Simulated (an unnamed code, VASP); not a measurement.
# Co: VASP beside the unnamed code

File INCAR:

```
SYSTEM = Co
PREC     = Accurate       ! precision mode
ENCUT    = 520            ! plane-wave cutoff, eV
EDIFF    = 1E-6           ! SCF threshold, eV
ISMEAR   = 0              ! smearing method
SIGMA    = 0.05           ! smearing width, eV
LREAL    = .False.        ! projectors in reciprocal space
LASPH    = .True.         ! aspherical terms in the spheres
NELM     = 80             ! most SCF steps
ALGO     = Fast           ! electronic algorithm
ISIF     = 2              ! what is computed and relaxed
LWAVE    = .False.        ! write WAVECAR
LCHARG   = .False.        ! write CHGCAR
GGA      = PE             ! functional
NBANDS   = 16             ! bands
```

Contents of KPOINTS:

```
regular mesh
0
Gamma
  20 20 12
  0 0 0
```

The input POSCAR:

```
Co
1.0
    2.4937131651      0.0000000000      0.0000000000
   -1.2468565826      2.1596189507      0.0000000000
    0.0000000000      0.0000000000      4.0300901820
Co
2
Direct
    0.3333333333      0.6666666667      0.2500000000
    0.6666666667      0.3333333333      0.7500000000
```

Input for the unnamed code:

```yaml
crystal:
  lattice:
    - [2.4937131651, 0.0, 0.0]
    - [-1.2468565826, 2.1596189507, 0.0]
    - [0.0, 0.0, 4.030090182]
  atoms:
    - { symbol: Co, position: [0.3333333333, 0.6666666667, 0.25] }
    - { symbol: Co, position: [0.6666666667, 0.3333333333, 0.75] }
basis:
  ecutwfc: 420
  ecutrho_ratio: 4
kpoints:
  mp_grid: { grid: [20, 20, 12] }
hamiltonian:
  xc: pbe
scf:
  occupations: { method: gaussian, width: 0.05 }
output:
  forces: true
  stress: true
  eigenvalues: true
```

Alike in both runs: task single point; functional PBE; k mesh 20 × 20 × 12; occupations gaussian, width 0.05 eV; no spin polarisation.

|  | VASP | unnamed code |
| --- | --- | --- |
| version | VASP 6.6.1 | unnamed code |
| potentials or method | VASP PAW PBE potentials, release 64 (Co) | scalar-relativistic, plane waves, PAW |
| plane-wave cutoff (eV) | 520 | 420 |
| valence electrons in the cell | 18 | 34 |

```csv
,VASP,unnamed code,unnamed code less VASP
gap on the k mesh at the Fermi level (eV),none,none,-
pressure (GPa),-11.7,-11.3,+0.36
"traceless stress, the component that is largest in VASP (GPa)",-0.49,-0.45,+0.038
```

A gap of «none» marks a metal or a gap that the smearing closes. VASP's potentials hold 18 valence electrons a cell and the unnamed code's 34, so a difference there can come from the potentials and not from the codes.

Run times:

|  | VASP | unnamed code |
| --- | --- | --- |
| wall time | not given | 7.2 s |
| run on | 1 core | 1 thread |
| processor | Intel Xeon Platinum 8488C (Sapphire Rapids) | Intel Xeon Platinum 8488C (Sapphire Rapids) |
| launch command | `mpirun -np 1 vasp_std > vasp.out` | `dft run input.yaml --threads 1 --pin off --max-ram 2560MiB --backend cpu --events-out ev --progress --plain --runs-dir out` |

Each run was timed once on a shared host, so it is rough. A run may also have computed things that aren't shown. The unnamed code was a development build. These times show the scale of the cost.
